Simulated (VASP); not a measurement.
A run of VASP 6.6.1 is set up as follows.

INCAR

```
SYSTEM = Yb4HOs
ALGO = Normal ; EDIFF = 1E-7
ENCUT = 520 ; GGA = PE
ISIF = 2 ; ISMEAR = 0
LASPH = .TRUE. ; LCHARG = .TRUE.
LELF = .TRUE. ; LREAL = .FALSE.
LVHAR = .TRUE. ; LWAVE = .FALSE.
NBANDS = 62 ; NELM = 80
PREC = Accurate ; SIGMA = 0.1
```

File KPOINTS:

```
k-points
0
G
  4 4 4
  0 0 0
```

Contents of POSCAR:

```
Yb4HOs
1.0
    0.0000000000      4.4355111118      4.4355111118
    4.4355111118      0.0000000000      4.4355111118
    4.4355111118      4.4355111118      0.0000000000
Yb H Os
4 1 1
Direct
    0.6138323484      0.1287225505      0.1287225505
    0.1287225505      0.1287225505      0.1287225505
    0.1287225505      0.6138323484      0.1287225505
    0.1287225505      0.1287225505      0.6138323484
    0.0000000000      0.0000000000      0.0000000000
    0.5000000000      0.5000000000      0.5000000000
```

Potentials or basis: VASP PAW PBE potentials, release 64 (Yb, H, Os).

Run with:

```bash
$ cat potpaw_PBE.64/Yb/POTCAR potpaw_PBE.64/H/POTCAR potpaw_PBE.64/Os/POTCAR > POTCAR
$ mpirun -np 1 vasp_std > vasp.out
```

Task: Estimate the pressure.

Result: -0.2 GPa.

Task: What does it give for the largest force?

Result: 0.059 eV/Å.

Forces on the atoms (eV/Å):
```
Yb  -0.034  0.034  0.034
Yb  -0.034 -0.034 -0.034
Yb   0.034 -0.034  0.034
Yb   0.034  0.034 -0.034
H    0.000  0.000  0.000
Os   0.000  0.000  0.000
```

Caveat: spin-orbit coupling is left out, which moves the levels of the heavy elements; without U or exact exchange the f levels are misplaced, which can close gaps and shift moments and volumes. Spin polarisation is off, so any magnetic state and its effect on volume and gap are missing.

Timing: the PBE single point behind this (6 atoms in its input) took 6.8 min (wall time) on one MPI rank of Intel Xeon 6975P-C (Granite Rapids). The host was shared with other jobs, which can slow a run.
